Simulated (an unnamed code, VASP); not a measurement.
One calculation of SiO2, two programs

```xyz
12
Lattice="-4.4694 4.4694 2.6157 4.4694 -4.4694 2.6157 4.4694 4.4694 -2.6157" Properties=species:S:1:pos:R:3 pbc="T T T"
Si    1.5818    1.5818    0.0000
Si   -2.8875    2.8875    2.6157
Si    2.8875   -2.8875    2.6157
Si    2.8875    2.8875    2.6157
O     2.2347    2.2347    1.3079
O     2.2347   -2.2347    1.3079
O    -2.2347    2.2347    1.3079
O     2.2347    2.2347   -1.3079
O     1.8668    0.0000    0.0000
O     0.0000    7.0720    0.0000
O     0.0000    1.8668    0.0000
O     7.0720    0.0000    0.0000
```

Alike in both runs: task single point; functional r2SCAN; k mesh 6 × 6 × 6; occupations gaussian, width 0.05 eV; no spin polarisation.

```csv
,VASP,unnamed code
version,VASP 6.6.1,unnamed code
potentials or method,"VASP PAW PBE potentials, release 64 (Si, O)","scalar-relativistic, plane waves, PAW"
plane-wave cutoff (eV),520,500
valence electrons in the cell,64,64
```

The unnamed code gave:

```
gap on the k mesh at the Fermi level (eV) : 6.08
least direct gap on the mesh (eV)         : 6.08
pressure (GPa)                            : 0.0
rms of the force components (eV/Å)        : 0.000
```

Task: Estimate VASP's values.

Result: gap on the k mesh at the Fermi level (eV): 6.07; least direct gap on the mesh (eV): 6.07; pressure (GPa): 0.1; rms of the force components (eV/Å): 0.011.

VASP's potentials were made for PBE, not for r2SCAN. Atom by atom the forces differ by 0.011 eV/Å (rms over components). With one functional, cell and mesh, what is left measures potentials, basis and numerics.

How long it took:

|  | VASP | unnamed code |
| --- | --- | --- |
| wall time | not given | 20 s |
| run on | 1 core | 2 threads |
| processor | Intel Xeon Platinum 8488C (Sapphire Rapids) | Arm Neoverse V1 |
| launch command | `mpirun -np 1 vasp_std > vasp.out` | `dft run input.yaml --threads 2 --pin off --max-ram 5120MiB --backend cpu --events-out ev --progress --plain --runs-dir out` |

Each time is that of a single run on a host shared with other jobs, which can slow it. A time includes anything else that the run computed. The unnamed code was a development build.
